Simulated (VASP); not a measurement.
Wanted: the native input for a VASP 6.6.1 run.

| Quantity | Value |
| --- | --- |
| Task | single point |
| Functional | r2SCAN |
| Dispersion | rVV10 |
| Potentials or basis | VASP PAW PBE potentials, release 64 (Pd) |
| Cutoff | 550 eV |
| k mesh | 18 × 18 × 18 |
| Occupations | gaussian, width 0.1 eV |
| Spin | no spin polarisation |
| Dipole correction | no |
| Further INCAR settings | ALGO = Normal; EDIFF = 1e-06; NBANDS = 11 |

Pd:

```
Pd
1.0
     0.00000    1.94597    1.94597
     1.94597    0.00000    1.94597
     1.94597    1.94597    0.00000
Pd
1
Cartesian
  0.0000 0.0000 0.0000
```

One way to write it, as run:

POSCAR

```
Pd
1.0
    0.0000000000      1.9459695897      1.9459695897
    1.9459695897      0.0000000000      1.9459695897
    1.9459695897      1.9459695897      0.0000000000
Pd
1
Direct
    0.0000000000      0.0000000000      0.0000000000
```

INCAR.step1

```
SYSTEM = Pd
ALGO = Normal
EDIFF = 1E-5
ENCUT = 550
GGA = PE
GGA_COMPAT = .False.
ISMEAR = 0
LASPH = .True.
LCHARG = .False.
LREAL = .False.
LWAVE = .True.
NBANDS = 11
NELM = 120
PREC = Accurate
SIGMA = 0.1
```

INCAR.step2

```
SYSTEM = Pd
ALGO = Normal
BPARAM = 11.95
CPARAM = 0.0093
EDIFF = 1E-6
ENCUT = 550
GGA_COMPAT = .False.
ISIF = 2
ISMEAR = 0
ISTART = 1
IVDW_NL = 2
LASPH = .True.
LCHARG = .False.
LMIXTAU = .True.
LREAL = .False.
LUSE_VDW = .True.
LWAVE = .False.
METAGGA = R2SCAN
NBANDS = 11
NELM = 120
PREC = Accurate
SIGMA = 0.1
```

KPOINTS

```
k-points
0
Gamma
  18 18 18
  0 0 0
```

Potentials or basis: VASP PAW PBE potentials, release 64 (Pd).

Run with:

```console
$ cat potpaw_PBE.64/Pd/POTCAR > POTCAR
$ cp INCAR.step1 INCAR
$ mpirun -np 1 vasp_std > vasp.out
$ cp INCAR.step2 INCAR
$ mpirun -np 1 vasp_std > vasp.out
```

It gave:

- Pressure: 0.7 GPa
- Band gap on the k mesh: zero (bands 5 and 6 overlap by 1.68 eV)

Caveat: the PAW data sets were made with another functional, which shifts forces and pressure a little.

Wall time 100 s on 1 thread of Intel Xeon 8481C, with other jobs on the host, peak memory 0.24 GiB.
